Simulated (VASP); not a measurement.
# Ta (Fm-3m) in VASP: a series of runs

Ta is run at these levels: LDA; tasks: single point.

Program: VASP 6.6.1. These are calculated values, not measurements. Logs are shortened: lines on timing, memory, paths and dates and some standing lists are left out, and cuts for length are marked.

**1. The cell of the first run**

It takes space group Fm-3m (No. 225, cubic). Conventional cell: a = 4.143 Å, b = 4.143 Å, c = 4.143 Å, α = 90.00°, β = 90.00°, γ = 90.00°. Within 3.9 Å of Ta (site symmetry m-3m) lie 12 Ta at 2.93 Å.

This isn't the form of Ta at room conditions, which is bcc.

**2. Single point, LDA**

Contents of INCAR:

```
ALGO     = Normal         # electronic algorithm
EDIFF    = 1E-6           # SCF threshold, eV
ENCUT    = 520            # plane-wave cutoff, eV
ISIF     = 2              # what is computed and relaxed
ISMEAR   = -1             # smearing method
LASPH    = T              # aspherical terms in the spheres
LCHARG   = F              # write CHGCAR
LREAL    = F              # projectors in reciprocal space
LWAVE    = F              # write WAVECAR
NBANDS   = 30             # bands
NELM     = 100            # most SCF steps
PREC     = Accurate       # precision mode
SIGMA    = 0.1            # smearing width, eV
```

Contents of KPOINTS:

```
k-points
0
Gamma
  6 6 6
```

Contents of POSCAR:

```
Ta
1.0
    4.1428003076      0.0000000000      0.0000000000
    0.0000000000      4.1428003076      0.0000000000
    0.0000000000      0.0000000000      4.1428003076
Ta
4
Direct
    0.0000000000      0.0000000000      0.0000000000
    0.0000000000      0.5000000000      0.5000000000
    0.5000000000      0.0000000000      0.5000000000
    0.5000000000      0.5000000000      0.0000000000
```

Potentials or basis: VASP PAW LDA potentials, release 64 (Ta_pv).

Launch:

```console
> cat potpaw_LDA.64/Ta_pv/POTCAR > POTCAR
> mpirun -np 1 vasp_std > vasp.out
```

OUTCAR:

```text
EDIFF = 1E-6
   ENCUT = 520
   ISIF = 2
   ISMEAR = -1
   LASPH = T
   LREAL = F
   NELM = 100
   PREC = Accurate

 ion  position               nearest neighbor table
   1  0.000  0.000  0.000-   2 2.93   3 2.93   4 2.93   2 2.93   3 2.93   2 2.93   4 2.93   2 2.93
                             3 2.93   4 2.93   3 2.93   4 2.93
   2  0.000  0.500  0.500-   1 2.93   3 2.93   4 2.93   1 2.93   4 2.93   1 2.93   3 2.93   1 2.93
                             3 2.93   4 2.93   4 2.93   3 2.93
   3  0.500  0.000  0.500-   1 2.93   2 2.93   4 2.93   1 2.93   4 2.93   2 2.93   4 2.93   4 2.93
                             1 2.93   2 2.93   1 2.93   2 2.93
   4  0.500  0.500  0.000-   1 2.93   2 2.93   3 2.93   2 2.93   3 2.93   1 2.93   3 2.93   3 2.93
                             1 2.93   2 2.93   2 2.93   1 2.93

  LATTYP: Found a simple cubic cell.
 ALAT       =     4.1428003076

  Lattice vectors:

 A1 = (   4.1428003076,   0.0000000000,   0.0000000000)
 A2 = (   0.0000000000,   4.1428003076,   0.0000000000)
 A3 = (   0.0000000000,   0.0000000000,   4.1428003076)

Analysis of symmetry for initial positions (statically):
=====================================================================
 Subroutine PRICEL returns following result:

  LATTYP: Found a face centered cubic cell.
 ALAT       =     4.1428003076

  Lattice vectors:

 A1 = (   2.0714001538,  -2.0714001538,   0.0000000000)
 A2 = (   2.0714001538,   0.0000000000,   2.0714001538)
 A3 = (   0.0000000000,  -2.0714001538,   2.0714001538)

   4 primitive cells build up your supercell.

 Routine SETGRP: Setting up the symmetry group for a
 simple cubic supercell.

 Subroutine GETGRP returns: Found 48 space group operations
 (whereof 48 operations were pure point group operations)
 out of a pool of 48 trial point group operations.

The static configuration has the point symmetry O_h .

Analysis of symmetry for dynamics (positions and initial velocities):
=====================================================================
 Subroutine PRICEL returns following result:

  LATTYP: Found a face centered cubic cell.
 ALAT       =     4.1428003076

  Lattice vectors:

 A1 = (   2.0714001538,  -2.0714001538,   0.0000000000)
 A2 = (   2.0714001538,   0.0000000000,   2.0714001538)
[... 98 lines left out ...]
   ISPIN  =      1    spin polarized calculation?
   LNONCOLLINEAR =      F non collinear calculations
   LSORBIT =      F    spin-orbit coupling
   LASPH  =      T    aspherical Exc in radial PAW
   ENCUT  =  520.0 eV  38.22 Ry    6.18 a.u.   7.70  7.70  7.70*2*pi/ulx,y,z
   NELM   =    100;   NELMIN=  2; NELMDL= -5     # of ELM steps
   EDIFF  = 0.1E-05   stopping-criterion for ELM
   LREAL  =      F    real-space projection
   EDIFFG = 0.1E-04   stopping-criterion for IOM
   NSW    =      0    number of steps for IOM
   IBRION =     -1    ionic relax: 0-MD 1-quasi-New 2-CG
   NFREE  =      0    steps in history (QN), initial steepest desc. (CG)
   ISIF   =      2    stress and relaxation
   ISYM   =      2    0-nonsym 1-usesym 2-fastsym
   POTIM  = 0.5000    time-step for ionic-motion
   TEBEG  =    0.0;   TEEND  =   0.0 temperature during run
   PSTRESS=    0.0 pullay stress
   NELECT =      44.0000    total number of electrons
   NUPDOWN=      -1.0000    fix difference up-down
   EMIN   =  10.00;   EMAX   =-10.00  energy-range for DOS
   EFERMI =   0.00;   METHOD = LEGACY
   ISMEAR =    -1;   SIGMA  =   0.10  broadening in eV -4-tet -1-fermi 0-gaus
   EFERMI_NEDOS =   21; number of points for ismear=-14 and -15
   IALGO  =     38    algorithm
   IMIX   =      4    mixing-type and parameters
     AMIX     =   0.40;   BMIX     =  1.00
     AMIX_MAG =   1.60;   BMIX_MAG =  1.00
  volume/ion in A,a.u.               =      17.78       119.96
  Fermi-wavevector in a.u.,A,eV,Ry     =   1.395078  2.636315 26.480226  1.946242
  Thomas-Fermi vector in A             =   2.518565
   LORBIT       =      0    0 simple, 1 ext, 2 COOP (PROOUT), +10 PAW based schemes
   GGA     = CA    functional components
   LHFCALC =     F    Hartree Fock is set to
   AEXX    =    0.0000 exact exchange contribution
   IVDW    =     0    specifies the selected vdW correction
   LEPSILON=     F    determine dielectric tensor
   LRPA    =     F    only Hartree local field effects (RPA)
 non-spin polarized calculation
  energy-cutoff  :      520.00
  volume of cell :       71.10
 maximum number of plane-waves:      1936
 NGX is ok and might be reduce to    32

 number of electron      44.0000009 magnetization

 Free energy of the ion-electron system (eV)
  ---------------------------------------------------
  ext. energy  EPLUGINS =         0.00000000
  ---------------------------------------------------
  free energy    TOTEN  =       -50.21261880 eV

  energy without entropy =      -50.05187786  energy(sigma->0) =      -50.13224833

 E-fermi :   5.8827     XC(G=0): -12.8657

 val. band max:        5.8530927920   @ k =   0.1667   0.0000   0.0000
 cond. band min:       5.9564728901   @ k =   0.5000   0.1667   0.1667
 fundamental gap:      0.1033800981
 Fermi energy:         5.8827117104

 k-point     1 :       0.0000    0.0000    0.0000
  band No.  band energies     occupation
      1     -28.5145      2.00000
      2     -28.5145      2.00000
      3     -28.5145      2.00000
      4     -27.7990      2.00000
      5     -27.7990      2.00000
      6     -27.7990      2.00000
[... 649 lines left out ...]
     29      12.0045      0.00000
     30      12.0045      0.00000

------------------------ aborting loop because EDIFF is reached ----------------------------------------

  FORCE on cell =-STRESS in cart. coord.  units (eV):
  Direction    XX          YY          ZZ          XY          YZ          ZX
  --------------------------------------------------------------------------------------
  -------------------------------------------------------------------------------------
  Total        0.3346707      0.3346707      0.3346707     -0.0000000     -0.0000000     -0.0000000
  in kB        7.5413021      7.5413021      7.5413021     -0.0000000     -0.0000000     -0.0000000
  external PRESSURE =       7.5413021 kB  Pullay stress =       0.0000000 kB

 VOLUME and BASIS-vectors are now :
 -----------------------------------------------------------------------------
  energy-cutoff  :      520.00
  volume of cell :       71.10
      direct lattice vectors                 reciprocal lattice vectors
     4.142800308  0.000000000  0.000000000     0.241382622  0.000000000  0.000000000
     0.000000000  4.142800308  0.000000000     0.000000000  0.241382622  0.000000000
     0.000000000  0.000000000  4.142800308     0.000000000  0.000000000  0.241382622

 POSITION                                       TOTAL-FORCE (eV/Angst)
 -----------------------------------------------------------------------------------
      0.00000      0.00000      0.00000         0.000000     -0.000000      0.000000
      0.00000      2.07140      2.07140        -0.000000      0.000000      0.000000
      2.07140      0.00000      2.07140         0.000000      0.000000     -0.000000
      2.07140      2.07140      0.00000         0.000000      0.000000      0.000000
 -----------------------------------------------------------------------------------
    total drift:                                0.000000     -0.000000     -0.000000

  FREE ENERGIE OF THE ION-ELECTRON SYSTEM (eV)
  ---------------------------------------------------
  free  energy   TOTEN  =       -50.2126188030 eV

  energy  without entropy=      -50.0518778595  energy(sigma->0) =      -50.13224833
```

OSZICAR:

```text
N       E                     dE             d eps       ncg     rms          rms(c)
DAV:   1     0.414267441184E+03    0.41427E+03   -0.24347E+04  1200   0.152E+03
DAV:   2    -0.362044299069E+02   -0.45047E+03   -0.43957E+03  1358   0.449E+02
DAV:   3    -0.519967399441E+02   -0.15792E+02   -0.14955E+02  1556   0.756E+01
DAV:   4    -0.522399517723E+02   -0.24321E+00   -0.24191E+00  1426   0.866E+00
DAV:   5    -0.522449625241E+02   -0.50108E-02   -0.50092E-02  1504   0.107E+00    0.269E+01
DAV:   6    -0.507058697035E+02    0.15391E+01   -0.16771E+00  1354   0.900E+00    0.129E+01
DAV:   7    -0.502215187959E+02    0.48435E+00   -0.13810E+00  1392   0.769E+00    0.610E-01
DAV:   8    -0.502127183004E+02    0.88005E-02   -0.24108E-02  1420   0.119E+00    0.152E-01
DAV:   9    -0.502126246933E+02    0.93607E-04   -0.64216E-04  1366   0.148E-01    0.597E-02
DAV:  10    -0.502126198745E+02    0.48189E-05   -0.84120E-05  1474   0.648E-02    0.141E-02
DAV:  11    -0.502126188077E+02    0.10668E-05   -0.75170E-06  1382   0.192E-02    0.147E-03
DAV:  12    -0.502126188030E+02    0.47330E-08   -0.85335E-08   792   0.226E-03
   1 F= -.50212619E+02 E0= -.50132248E+02  d E =-.160741E+00
```

Run time: 14 s. Hardware: 1 thread of Intel Xeon 6975P-C (Granite Rapids), shared host; peak memory 0.16 GiB.

What came out:

- Free energy: -50.2126 eV
- Pressure: 0.8 GPa
- Band gap on the k mesh: zero (bands 22 and 23 overlap by 1.84 eV)

Levels at points of the mesh, in eV from the Fermi level:
| k point | band 17 | band 18 | band 19 | band 20 | band 21 | band 22 | band 23 | band 24 | band 25 | band 26 |
| --- | --- | --- | --- | --- | --- | --- | --- | --- | --- | --- |
| (0.00, 0.00, 0.00) | -3.63 | -3.63 | -3.63 | 0.38 | 0.38 | 0.38 | 3.38 | 3.38 | 3.38 | 3.57 |
| (0.50, 0.00, 0.00) | -2.02 | -2.02 | -1.18 | -1.18 | -1.18 | -1.18 | 0.68 | 0.68 | 2.04 | 2.04 |
| (0.50, 0.50, 0.00) | -1.24 | -1.24 | -1.24 | -1.24 | -1.05 | -1.05 | -1.05 | -1.05 | 1.76 | 1.76 |
| (0.50, 0.50, 0.50) | 0.12 | 0.12 | 0.12 | 0.12 | 0.12 | 0.12 | 0.12 | 0.12 | 1.05 | 1.05 |

Caveat: spin-orbit coupling is left out, which moves the levels of the heavy elements.

**3. Single point, LDA**

Contents of INCAR:

```
SYSTEM = Ta
PREC     = Accurate       ! precision mode
ENCUT    = 520            ! plane-wave cutoff, eV
EDIFF    = 1E-7           ! SCF threshold, eV
ISMEAR   = -1             ! smearing method
SIGMA    = 0.1            ! smearing width, eV
LREAL    = .False.        ! projectors in reciprocal space
LASPH    = .True.         ! aspherical terms in the spheres
NELM     = 100            ! most SCF steps
ALGO     = Normal         ! electronic algorithm
ISIF     = 2              ! what is computed and relaxed
LWAVE    = .False.        ! write WAVECAR
LCHARG   = .True.         ! write CHGCAR
LELF     = .True.         ! ELF
LVHAR    = .True.       
NBANDS   = 30             ! bands
```

Contents of KPOINTS:

```
regular mesh
0
Gamma
  6 6 6
  0 0 0
```

POSCAR is that of step 2.

Potentials or basis: VASP PAW LDA potentials, release 64 (Ta_pv).

Launch:

```console
> cat potpaw_LDA.64/Ta_pv/POTCAR > POTCAR
> mpirun -np 1 vasp_std > vasp.out
```

Run time: 14 s. Hardware: 1 thread of Intel Xeon 6975P-C (Granite Rapids), shared host; peak memory 0.16 GiB.

Results (log left out):

| Item | Value |
| --- | --- |
| Free energy | -50.2126 eV |
| Pressure | 0.8 GPa |
| Band gap on the k mesh | zero (bands 22 and 23 overlap by 1.84 eV) |

Levels at points of the mesh, in eV from the Fermi level:
| k point | band 19 | band 20 | band 21 | band 22 | band 23 | band 24 |
| --- | --- | --- | --- | --- | --- | --- |
| (0.00, 0.00, 0.00) | -3.63 | 0.38 | 0.38 | 0.38 | 3.38 | 3.38 |
| (0.50, 0.00, 0.00) | -1.18 | -1.18 | -1.18 | -1.18 | 0.68 | 0.68 |
| (0.50, 0.50, 0.00) | -1.24 | -1.24 | -1.05 | -1.05 | -1.05 | -1.05 |
| (0.50, 0.50, 0.50) | 0.12 | 0.12 | 0.12 | 0.12 | 0.12 | 0.12 |

Caveat: spin-orbit coupling is left out, which moves the levels of the heavy elements.

The gap in the log of VASP goes by the Fermi energy; the results here count the filled bands.